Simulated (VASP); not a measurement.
# LiW16 (a cell with a defect) in VASP: single point with PBEsol

Aim: the single point of LiW16 (a cell with a defect) with PBEsol.

Everything below comes from runs of VASP 6.6.1. Logs are shortened: lines on timing, memory, paths and dates and some standing lists are left out, and cuts for length are marked.

## (1) The cell of the first run

The cell holds a defect, 17 atoms: a = 6.320 Å, b = 6.320 Å, c = 6.320 Å, α = 90.00°, β = 90.00°, γ = 90.00°.

## (2) Single point, PBEsol

Contents of INCAR:

```
SYSTEM = LiW16
ALGO     = Normal         ! electronic algorithm
EDIFF    = 1E-6           ! SCF threshold, eV
ENCUT    = 520            ! plane-wave cutoff, eV
GGA      = PS             ! functional
ISIF     = 2              ! what is computed and relaxed
ISMEAR   = -1             ! smearing method
LASPH    = .TRUE.         ! aspherical terms in the spheres
LCHARG   = .FALSE.        ! write CHGCAR
LREAL    = Auto         
LWAVE    = .FALSE.        ! write WAVECAR
NBANDS   = 128            ! bands
NELM     = 60             ! most SCF steps
PREC     = Accurate       ! precision mode
SIGMA    = 0.15           ! smearing width, eV
```

Contents of KPOINTS:

```
k-points
0
G
  2 2 2
  0 0 0
```

Contents of POSCAR:

```
LiW16
1.0
    6.3200000000      0.0000000000      0.0000000000
    0.0000000000      6.3200000000      0.0000000000
    0.0000000000      0.0000000000      6.3200000000
W Li
16 1
Direct
    0.0070115765     -0.0004026406     -0.0000136815
    0.5072146507     -0.0019176532      0.0003220071
    0.0070391526      0.5004006903     -0.0000485641
    0.0079301224      0.0551113338      0.5000912681
    0.2690833132      0.2499916737      0.2384501975
    0.5073081057      0.5018166776      0.0003364818
    0.5072383376     -0.0007591224      0.5002097529
    0.7457524499      0.2498661005      0.2387375188
    0.0075070052      0.4439579160      0.4999756789
    0.2619992021      0.7499597675      0.2450291643
    0.2689960033      0.2500264988      0.7617788284
    0.5070865493      0.5007508310      0.5002198851
    0.7519996669      0.7498108685      0.2447751056
    0.7457221737      0.2498691283      0.7616015840
    0.2623580719      0.7500158931      0.7555353805
    0.7517064692      0.7498344758      0.7557385894
    0.0061918497      0.7494085611      0.5008562031
```

Potentials or basis: VASP PAW PBE potentials, release 64 (W_sv, Li_sv).

Command:

```bash
$ cat potpaw_PBE.64/W_sv/POTCAR potpaw_PBE.64/Li_sv/POTCAR > POTCAR
$ mpirun -np 1 vasp_std > vasp.out
```

OUTCAR:

```text
SYSTEM = LiW16
   EDIFF = 1E-6
   ENCUT = 520
   GGA = PS
   ISIF = 2
   ISMEAR = -1
   LASPH = .TRUE.
   LREAL = Auto
   NELM = 60
   PREC = Accurate

 ion  position               nearest neighbor table
   1  0.007  1.000  1.000-  16 2.73  15 2.73  13 2.74  10 2.74  14 2.74   8 2.74  11 2.74   5 2.74
                             3 3.15   2 3.16   2 3.16   3 3.17   4 3.18   4 3.18
   2  0.507  0.998  0.000-   5 2.66  11 2.66   8 2.66  14 2.66  16 2.69  13 2.69  15 2.69  10 2.69
                             6 3.14   1 3.16   7 3.16   7 3.16   1 3.16   6 3.18
   3  0.007  0.500  1.000-  16 2.73  13 2.73  15 2.73  10 2.74  14 2.74  11 2.74   8 2.74   5 2.74
                             1 3.15   6 3.16   6 3.16   1 3.17   9 3.18   9 3.18
   4  0.008  0.055  0.500-  17 1.93   9 2.46  11 2.64   5 2.64   8 2.64  14 2.64  10 2.98  15 2.98
                            13 2.99  16 2.99   7 3.18   1 3.18   1 3.18   7 3.18
   5  0.269  0.250  0.238-   9 2.64   4 2.64   6 2.66   2 2.66  12 2.74   7 2.74   1 2.74   3 2.74
                             8 3.01  11 3.01  10 3.16  10 3.16  11 3.31   8 3.31
   6  0.507  0.502  0.000-   5 2.66  11 2.66   8 2.66  14 2.66  16 2.69  13 2.69  15 2.69  10 2.69
                             2 3.14   3 3.16  12 3.16  12 3.16   3 3.16   2 3.18
   7  0.507  0.999  0.500-  16 2.73  15 2.73  13 2.74  10 2.74  14 2.74   8 2.74  11 2.74   5 2.74
                            12 3.15   2 3.16   2 3.16  12 3.17   4 3.18   4 3.18
   8  0.746  0.250  0.239-   9 2.64   4 2.64   2 2.66   6 2.66   1 2.74   3 2.74   7 2.74  12 2.74
                             5 3.01  14 3.02  13 3.16  13 3.16  14 3.30   5 3.31
   9  0.008  0.444  0.500-  17 1.93   4 2.46   8 2.64   5 2.64  11 2.64  14 2.64  10 2.99  15 2.99
                            13 2.99  16 2.99  12 3.18   3 3.18   3 3.18  12 3.18
  10  0.262  0.750  0.245-  17 2.29   2 2.69   6 2.69  12 2.74   3 2.74   1 2.74   7 2.74   4 2.98
                             9 2.99  15 3.09  13 3.10   5 3.16   5 3.16  13 3.22  15 3.23
  11  0.269  0.250  0.762-   9 2.64   4 2.64   6 2.66   2 2.66  12 2.74   3 2.74   7 2.74   1 2.74
                             5 3.01  14 3.01  15 3.16  15 3.16  14 3.31   5 3.31
  12  0.507  0.501  0.500-  16 2.73  15 2.73  13 2.73  10 2.74  11 2.74   5 2.74  14 2.74   8 2.74
                             7 3.15   6 3.16   6 3.16   7 3.17   9 3.18   9 3.18
  13  0.752  0.750  0.245-  17 2.28   6 2.69   2 2.69   3 2.73  12 2.73   1 2.74   7 2.74   4 2.99
                             9 2.99  16 3.09  10 3.10   8 3.16   8 3.16  10 3.22  16 3.23
  14  0.746  0.250  0.762-   9 2.64   4 2.64   2 2.66   6 2.66   1 2.74   3 2.74   7 2.74  12 2.74
                            11 3.01   8 3.02  16 3.16  16 3.16   8 3.30  11 3.31
  15  0.262  0.750  0.756-  17 2.28   2 2.69   6 2.69  12 2.73   3 2.73   1 2.73   7 2.73   4 2.98
                             9 2.99  16 3.09  10 3.09  11 3.16  11 3.16  10 3.23  16 3.23
  16  0.752  0.750  0.756-  17 2.28   6 2.69   2 2.69   3 2.73  12 2.73   1 2.73   7 2.73   4 2.99
                             9 2.99  13 3.09  15 3.09  14 3.16  14 3.16  15 3.23  13 3.23
  17  0.006  0.749  0.501-   9 1.93   4 1.93  16 2.28  13 2.28  15 2.28  10 2.29

  LATTYP: Found a simple cubic cell.
 ALAT       =     6.3200000000

  Lattice vectors:

 A1 = (   6.3200000000,   0.0000000000,   0.0000000000)
 A2 = (   0.0000000000,   6.3200000000,   0.0000000000)
 A3 = (   0.0000000000,   0.0000000000,   6.3200000000)

Analysis of symmetry for initial positions (statically):
=====================================================================
 Subroutine PRICEL returns:
 Original cell was already a primitive cell.

 Routine SETGRP: Setting up the symmetry group for a
 simple cubic supercell.

 Subroutine GETGRP returns: Found  1 space group operations
 (whereof  1 operations were pure point group operations)
 out of a pool of 48 trial point group operations.

The static configuration has the point symmetry C_1 .

Analysis of symmetry for dynamics (positions and initial velocities):
=====================================================================
 Subroutine PRICEL returns:
 Original cell was already a primitive cell.

 Routine SETGRP: Setting up the symmetry group for a
 simple cubic supercell.

 Subroutine GETGRP returns: Found  1 space group operations
 (whereof  1 operations were pure point group operations)
 out of a pool of 48 trial point group operations.

The dynamic configuration has the point symmetry C_1 .

 Subroutine INISYM returns: Found  1 space group operations
 (whereof  1 operations are pure point group operations),
 and found     1 'primitive' translations

----------------------------------------------------------------------------------------

                                     Primitive cell

  volume of cell :     252.4360
[... 60 lines left out ...]
     0.000000000  0.079113924  0.000000000     0.000000000  0.500000000  0.000000000
     0.000000000  0.000000000  0.079113924     0.000000000  0.000000000  0.500000000

  Length of vectors
     0.079113924  0.079113924  0.079113924

  Shift w.r.t. Gamma in fractional coordinates (k-lattice)
     0.000000000  0.000000000  0.000000000

 Subroutine IBZKPT returns following result:
 ===========================================

 Found      8 irreducible k-points:

 Following reciprocal coordinates:
            Coordinates               Weight
  0.000000  0.000000  0.000000      1.000000
  0.500000  0.000000  0.000000      1.000000
  0.000000  0.500000  0.000000      1.000000
  0.000000  0.000000  0.500000      1.000000
  0.500000  0.500000  0.000000      1.000000
  0.000000  0.500000  0.500000      1.000000
  0.500000  0.000000  0.500000      1.000000
  0.500000  0.500000  0.500000      1.000000
   k-points           NKPTS =      8   k-points in BZ     NKDIM =      8   number of bands    NBANDS=    128
   number of dos      NEDOS =    301   number of ions     NIONS =     17
   total plane-waves  NPLWV = 110592
   dimension x,y,z NGX =    48 NGY =   48 NGZ =   48
   dimension x,y,z NGXF=    96 NGYF=   96 NGZF=   96
   ions per type =              16   1
   NGX,Y,Z   is equivalent  to a cutoff of  12.63, 12.63, 12.63 a.u.
   NGXF,Y,Z  is equivalent  to a cutoff of  25.25, 25.25, 25.25 a.u.
 SYSTEM =  LiW16
   PREC   = accura    normal or accurate (medium, high low for compatibility)
   ISTART =      0    job   : 0-new  1-cont  2-samecut
   ICHARG =      2    charge: 1-file 2-atom 10-const
   ISPIN  =      1    spin polarized calculation?
   LNONCOLLINEAR =      F non collinear calculations
   LSORBIT =      F    spin-orbit coupling
   LASPH  =      T    aspherical Exc in radial PAW
   ENCUT  =  520.0 eV  38.22 Ry    6.18 a.u.  11.75 11.75 11.75*2*pi/ulx,y,z
   NELM   =     60;   NELMIN=  2; NELMDL= -5     # of ELM steps
   EDIFF  = 0.1E-05   stopping-criterion for ELM
   LREAL  =      T    real-space projection
   EDIFFG = 0.1E-04   stopping-criterion for IOM
   NSW    =      0    number of steps for IOM
   IBRION =     -1    ionic relax: 0-MD 1-quasi-New 2-CG
   NFREE  =      0    steps in history (QN), initial steepest desc. (CG)
   ISIF   =      2    stress and relaxation
   ISYM   =      2    0-nonsym 1-usesym 2-fastsym
   POTIM  = 0.5000    time-step for ionic-motion
   TEBEG  =    0.0;   TEEND  =   0.0 temperature during run
   PSTRESS=    0.0 pullay stress
   NELECT =     227.0000    total number of electrons
   NUPDOWN=      -1.0000    fix difference up-down
   EMIN   =  10.00;   EMAX   =-10.00  energy-range for DOS
   EFERMI =   0.00;   METHOD = LEGACY
   ISMEAR =    -1;   SIGMA  =   0.15  broadening in eV -4-tet -1-fermi 0-gaus
   EFERMI_NEDOS =   21; number of points for ismear=-14 and -15
   IALGO  =     38    algorithm
   IMIX   =      4    mixing-type and parameters
     AMIX     =   0.40;   BMIX     =  1.00
     AMIX_MAG =   1.60;   BMIX_MAG =  1.00
  volume/ion in A,a.u.               =      14.85       100.21
  Fermi-wavevector in a.u.,A,eV,Ry     =   1.580155  2.986060 33.972251  2.496890
  Thomas-Fermi vector in A             =   2.680426
   LORBIT       =      0    0 simple, 1 ext, 2 COOP (PROOUT), +10 PAW based schemes
   GGA     = PS    functional components
   LHFCALC =     F    Hartree Fock is set to
   AEXX    =    0.0000 exact exchange contribution
   IVDW    =     0    specifies the selected vdW correction
   LEPSILON=     F    determine dielectric tensor
   LRPA    =     F    only Hartree local field effects (RPA)
 non-spin polarized calculation
  energy-cutoff  :      520.00
  volume of cell :      252.44
 maximum number of plane-waves:      6859
 NGX is ok and might be reduce to    48

 number of electron     226.9999990 magnetization

 Free energy of the ion-electron system (eV)
  ---------------------------------------------------
  ext. energy  EPLUGINS =         0.00000000
  ---------------------------------------------------
  free energy    TOTEN  =      -216.29265772 eV

  energy without entropy =     -215.64532877  energy(sigma->0) =     -215.96899325

 E-fermi :  11.3534     XC(G=0): -13.8332

 val. band max:       11.3268336985   @ k =   0.0000   0.5000   0.0000
 cond. band min:      11.3732661268   @ k =   0.5000   0.0000   0.5000
 fundamental gap:      0.0464324283
 Fermi energy:        11.3533806771

 k-point     1 :       0.0000    0.0000    0.0000
  band No.  band energies     occupation
      1     -62.5331      2.00000
      2     -62.4618      2.00000
      3     -62.4544      2.00000
      4     -62.4523      2.00000
      5     -62.4416      2.00000
      6     -62.4261      2.00000
[... 1013 lines left out ...]
    124      13.8610      0.00000
    125      13.8618      0.00000
 [bands above 125 left out]

------------------------ aborting loop because EDIFF is reached ----------------------------------------

  FORCE on cell =-STRESS in cart. coord.  units (eV):
  Direction    XX          YY          ZZ          XY          YZ          ZX
  --------------------------------------------------------------------------------------
  -------------------------------------------------------------------------------------
  Total       12.8529820     26.1124776     12.8686347      0.0317544      0.0087940     -0.0003257
  in kB       81.5761577    165.7324032     81.6755037      0.2015411      0.0558144     -0.0020672
  external PRESSURE =     109.6613549 kB  Pullay stress =       0.0000000 kB

 VOLUME and BASIS-vectors are now :
 -----------------------------------------------------------------------------
  energy-cutoff  :      520.00
  volume of cell :      252.44
      direct lattice vectors                 reciprocal lattice vectors
     6.320000000  0.000000000  0.000000000     0.158227848  0.000000000  0.000000000
     0.000000000  6.320000000  0.000000000     0.000000000  0.158227848  0.000000000
     0.000000000  0.000000000  6.320000000     0.000000000  0.000000000  0.158227848

 POSITION                                       TOTAL-FORCE (eV/Angst)
 -----------------------------------------------------------------------------------
      0.04431      6.31746      6.31991         0.020093     -0.018144      0.015918
      3.20560      6.30788      0.00204        -0.005579     -0.020652     -0.008564
      0.04449      3.16253      6.31969         0.021937      0.005940      0.016772
      0.05012      0.34830      3.16058        -0.024561     -0.036910     -0.005856
      1.70061      1.57995      1.50701        -0.017094     -0.008902     -0.001364
      3.20619      3.17148      0.00213        -0.019555      0.011402     -0.011052
[... 9 lines left out ...]
      4.75078      4.73895      4.77627         0.013458      0.014743     -0.026330
      0.03913      4.73626      3.16541        -0.001394      0.015258     -0.007909
 -----------------------------------------------------------------------------------
    total drift:                               -0.019425      0.006184     -0.007313

  FREE ENERGIE OF THE ION-ELECTRON SYSTEM (eV)
  ---------------------------------------------------
  free  energy   TOTEN  =      -216.2926577230 eV

  energy  without entropy=     -215.6453287710  energy(sigma->0) =     -215.96899325
```

Wall time 14 min (1 thread of Intel Xeon 8481C, shared host); peak memory 0.43 GiB.

What came out:

- Free energy: -216.2927 eV
- Largest force: 0.051 eV/Å
- Band gap on the k mesh: zero (an odd number of electrons rules out a gap without spin polarisation)

Forces on the atoms (eV/Å):
```
W    0.020 -0.018  0.016
W   -0.006 -0.021 -0.009
W    0.022  0.006  0.017
W   -0.025 -0.037 -0.006
W   -0.017 -0.009 -0.001
W   -0.020  0.011 -0.011
W    0.015  0.014 -0.001
W   -0.005 -0.010 -0.005
W   -0.002  0.051  0.001
W   -0.002  0.005  0.024
W   -0.004 -0.009  0.006
W    0.022 -0.026  0.000
W    0.009  0.018  0.033
W   -0.003 -0.007 -0.006
W   -0.016  0.001 -0.025
W    0.013  0.015 -0.026
Li  -0.001  0.015 -0.008
```

Levels at points of the mesh, in eV from the Fermi level:
```
           k point  band 110  band 111  band 112  band 113  band 114  band 115  band 116  band 117  band 118  band 119
(0.00, 0.00, 0.00)     -0.40     -0.38     -0.11     -0.11      0.73      0.73      0.74      0.88      0.88      1.09
(0.50, 0.00, 0.00)     -0.72     -0.47     -0.47     -0.17      0.28      0.35      0.54      0.72      0.73      1.10
(0.00, 0.50, 0.00)     -0.80     -0.80     -0.46     -0.14     -0.03      0.15      0.73      0.80      1.12      1.12
(0.00, 0.00, 0.50)     -0.72     -0.47     -0.47     -0.17      0.28      0.35      0.54      0.72      0.73      1.10
(0.50, 0.50, 0.00)     -1.08     -0.79     -0.69     -0.43     -0.16     -0.04      0.33      0.54      0.73      0.82
(0.00, 0.50, 0.50)     -1.08     -0.79     -0.68     -0.43     -0.16     -0.04      0.33      0.53      0.73      0.82
(0.50, 0.00, 0.50)     -1.12     -0.37     -0.11     -0.11     -0.05     -0.05      0.02      0.35      1.21      1.32
(0.50, 0.50, 0.50)     -2.30     -1.93     -1.93     -1.32     -0.23      1.93      1.95      2.11      2.11      2.28
```

Caveat: the k points lie up to 0.50 Å⁻¹ apart, too coarse for converged energies and pressures of a metal; the cutoff is under 1.25 times the usual one of these potentials, so pressure, stress and relaxed cells hold a basis-set (Pulay) error; atoms lie so close that the PAW spheres overlap strongly, which falsifies energies and pressures; the PAW data sets were made with another functional, which shifts forces and pressure a little; spin-orbit coupling is left out, which moves the levels of the heavy elements.

The gap in the log of VASP goes by the Fermi energy; the results here count the filled bands.